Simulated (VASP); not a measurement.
# OsBrCl in VASP: notebook, part 2 of 2

VASP 6.6.1. Earlier steps stand in the parts before.

## Step 3: Single point, LDA

This run uses another cell than the first one.

INCAR reads:

```
SYSTEM = OsBrCl
PREC = Accurate ; ENCUT = 520
EDIFF = 1E-6 ; ISMEAR = -1
SIGMA = 0.02 ; LREAL = .False.
LASPH = .True. ; NELM = 100
ALGO = Normal ; ISIF = 2
LWAVE = .False. ; LCHARG = .True.
LDIPOL = .True. ; IDIPOL = 3
DIPOL = 0.5 0.5 0.301 ; LELF = .True.
LVHAR = .True. ; LVACPOTAV = .True.
NBANDS = 18
```

KPOINTS reads:

```
Automatic mesh
0
Gamma
  12 12 1
  0 0 0
```

POSCAR reads:

```
OsBrCl
1.0
    3.6722865815      0.0000000000      0.0000000000
   -1.8361432907      3.1802934696      0.0000000000
    0.0000000000      0.0000000000     29.9062340536
Os Cl Br
1 1 1
Direct
    0.0000000000      0.0000000000      0.3019081735
    0.3333333333      0.6666666667      0.3399622812
    0.6666666667      0.3333333333      0.2609513433
```

Potentials or basis: VASP PAW LDA potentials, release 64 (Os, Cl, Br).

Run with:

```sh
$ cat potpaw_LDA.64/Os/POTCAR potpaw_LDA.64/Cl/POTCAR potpaw_LDA.64/Br/POTCAR > POTCAR
$ mpirun -np 1 vasp_std > vasp.out
```

OUTCAR:

```text
SYSTEM = OsBrCl
   PREC = Accurate
   ENCUT = 520
   EDIFF = 1E-6
   ISMEAR = -1
   LREAL = .False.
   LASPH = .True.
   NELM = 100
   ISIF = 2

 ion  position               nearest neighbor table
   1  0.000  0.000  0.302-   2 2.41   2 2.41   2 2.41   3 2.45   3 2.45   3 2.45
   2  0.333  0.667  0.340-   1 2.41   1 2.41   1 2.41
   3  0.667  0.333  0.261-   1 2.45   1 2.45   1 2.45

  LATTYP: Found a hexagonal cell.
 ALAT       =     3.6722865815
 C/A-ratio  =     8.1437636715

  Lattice vectors:

 A1 = (   3.6722865815,   0.0000000000,   0.0000000000)
[... 585 lines left out ...]
  --------------------------------------------------------------------------------------
  -------------------------------------------------------------------------------------
  Total        0.3348175      0.3348175      0.2154491      0.0000000     -0.0000000     -0.0000000
  in kB        1.5358657      1.5358657      0.9883022      0.0000000     -0.0000000     -0.0000000
  external PRESSURE =       1.3533446 kB  Pullay stress =       0.0000000 kB

 VOLUME and BASIS-vectors are now :
 -----------------------------------------------------------------------------
  energy-cutoff  :      520.00
  volume of cell :      349.27
      direct lattice vectors                 reciprocal lattice vectors
     3.672286581  0.000000000  0.000000000     0.272309902  0.157218195  0.000000000
    -1.836143291  3.180293470  0.000000000     0.000000000  0.314436391  0.000000000
     0.000000000  0.000000000 29.906234054     0.000000000  0.000000000  0.033437844

 POSITION                                       TOTAL-FORCE (eV/Angst)
 -----------------------------------------------------------------------------------
      0.00000      0.00000      9.02894         0.000000     -0.000000     -0.022869
     -0.00000      2.12020     10.16699        -0.000000      0.000000      0.117667
      1.83614      1.06010      7.80407         0.000000     -0.000000     -0.094798
 -----------------------------------------------------------------------------------
    total drift:                                0.000000     -0.000000      0.000327

  FREE ENERGIE OF THE ION-ELECTRON SYSTEM (eV)
  ---------------------------------------------------
  free  energy   TOTEN  =       -16.2348650322 eV

  energy  without entropy=      -16.2348650322  energy(sigma->0) =      -16.23486503

 vacuum level on the upper side and lower side of the slab         2.039         1.411
```

OSZICAR:

```text
N       E                     dE             d eps       ncg     rms          rms(c)
DAV:   1     0.197551122861E+03    0.19755E+03   -0.68479E+03   684   0.858E+02
DAV:   2     0.129662698865E+02   -0.18458E+03   -0.17594E+03  1210   0.171E+02
DAV:   3    -0.160083653509E+02   -0.28975E+02   -0.28800E+02   906   0.869E+01
[... 14 lines left out ...]
DAV:  18    -0.162348504657E+02   -0.19562E-04   -0.42193E-07   720   0.286E-03    0.193E-03
DAV:  19    -0.162348583993E+02   -0.79337E-05   -0.24481E-07   718   0.188E-03    0.178E-03
DAV:  20    -0.162348625559E+02   -0.41566E-05   -0.73041E-08   752   0.140E-03    0.964E-04
DAV:  21    -0.162348641822E+02   -0.16262E-05   -0.83413E-08   712   0.949E-04    0.386E-04
DAV:  22    -0.162348650322E+02   -0.85003E-06   -0.11921E-08   750   0.473E-04
   1 F= -.16234865E+02 E0= -.16234865E+02  d E =-.148567E-10
```

Run time: 1.8 min. Hardware: 1 thread of Intel Xeon 6975P-C (Granite Rapids), shared host; peak memory 0.42 GiB.

What came out:

- Free energy: -16.2349 eV
- Largest force: 0.118 eV/Å
- Band gap on the k mesh: 1.21 eV (least direct gap 1.23 eV)

Forces in eV/Å, atoms in the order of the input:
```
Os   0.000  0.000 -0.023
Cl   0.000  0.000  0.118
Br   0.000  0.000 -0.095
```

Caveat: spin-orbit coupling is left out, which moves the levels of the heavy elements.

## Step 4: Single point, PBEsol

This run uses another cell than the first one.

INCAR reads:

```
SYSTEM = OsBrCl
ALGO     = Normal         ! electronic algorithm
DIPOL    = 0.5 0.5 0.301
EDIFF    = 1E-6           ! SCF threshold, eV
ENCUT    = 520            ! plane-wave cutoff, eV
GGA      = PS             ! functional
IDIPOL   = 3            
ISIF     = 2              ! what is computed and relaxed
ISMEAR   = -1             ! smearing method
LASPH    = .True.         ! aspherical terms in the spheres
LCHARG   = .True.         ! write CHGCAR
LDIPOL   = .True.       
LELF     = .True.         ! ELF
LREAL    = .False.        ! projectors in reciprocal space
LVACPOTAV= .True.       
LVHAR    = .True.       
LWAVE    = .False.        ! write WAVECAR
NBANDS   = 18             ! bands
NELM     = 80             ! most SCF steps
PREC     = Accurate       ! precision mode
SIGMA    = 0.02           ! smearing width, eV
```

KPOINTS reads:

```
k-points
0
Gamma
  12 12 1
  0 0 0
```

POSCAR reads:

```
OsBrCl
1.0
    3.6984702165      0.0000000000      0.0000000000
   -1.8492351082      3.2029691626      0.0000000000
    0.0000000000      0.0000000000     29.9062340536
Os Cl Br
1 1 1
Direct
    0.0000000000      0.0000000000      0.3017488564
    0.3333333333      0.6666666667      0.3403806159
    0.6666666667      0.3333333333      0.2606923257
```

Potentials or basis: VASP PAW PBE potentials, release 64 (Os, Cl, Br).

Run with:

```sh
$ cat potpaw_PBE.64/Os/POTCAR potpaw_PBE.64/Cl/POTCAR potpaw_PBE.64/Br/POTCAR > POTCAR
$ mpirun -np 1 vasp_std > vasp.out
```

It took 2 min on 1 thread of Intel Xeon 6975P-C (Granite Rapids), shared host; peak memory 0.5 GiB.

Results (log left out):

```
Free energy            : -15.2523 eV
Largest force          : 0.087 eV/Å
Band gap on the k mesh : 1.27 eV (least direct gap 1.28 eV)
```

Forces in eV/Å, atoms in the order of the input:
```
Os   0.000  0.000 -0.015
Cl   0.000  0.000  0.087
Br   0.000  0.000 -0.072
```

Levels at points of the mesh, in eV from the valence-band top:
```csv
k point,band 7,band 8,band 9,band 10,band 11,band 12,band 13,band 14,band 15,band 16
"(0.00, 0.00, 0.00)",-3.69,-3.69,-1.55,-1.55,-0.35,2.38,2.38,2.97,4.00,4.14
"(0.50, 0.00, 0.00)",-5.04,-4.33,-1.40,-0.67,-0.63,2.21,2.30,4.42,4.91,6.76
```

Caveat: the PAW data sets were made with another functional, which shifts forces and pressure a little; spin-orbit coupling is left out, which moves the levels of the heavy elements.

## Step 5: Summary

```tsv
level	potentials or basis	cell	k mesh	smearing	grid for exact exchange (PRECFOCK)	share of exact exchange	screening parameter	gap on the mesh (eV)	largest force (eV/Å)
HSE06	VASP PAW PBE potentials, release 64 (Os, Cl, Br)	a = 3.716, b = 3.716, c = 29.906 Å, angles 90.0, 90.0, 120.0°, 3 atoms, atomic positions A	6 × 6 × 1	gaussian 0.01 eV	Normal	0.25	0.2079 1/Å	2.95	0.13
LDA	VASP PAW LDA potentials, release 64 (Os, Cl, Br)	a = 3.672, b = 3.672, c = 29.906 Å, angles 90.0, 90.0, 120.0°, 3 atoms, atomic positions B	12 × 12 × 1	fermi-dirac 0.02 eV	-	-	-	1.21	0.12
PBEsol	VASP PAW PBE potentials, release 64 (Os, Cl, Br)	a = 3.698, b = 3.698, c = 29.906 Å, angles 90.0, 90.0, 120.0°, 3 atoms, atomic positions C	12 × 12 × 1	fermi-dirac 0.02 eV	-	-	-	1.27	0.09
```

Alike in all rows: task single point; no spin polarisation; cutoff (eV) 520.

Caveats: spin-orbit coupling is left out, which moves the levels of the heavy elements; the PAW data sets were made with another functional, which shifts forces and pressure a little (at least some runs).

Total energies depend on the potentials used, so only differences within one code and one set of settings carry meaning.
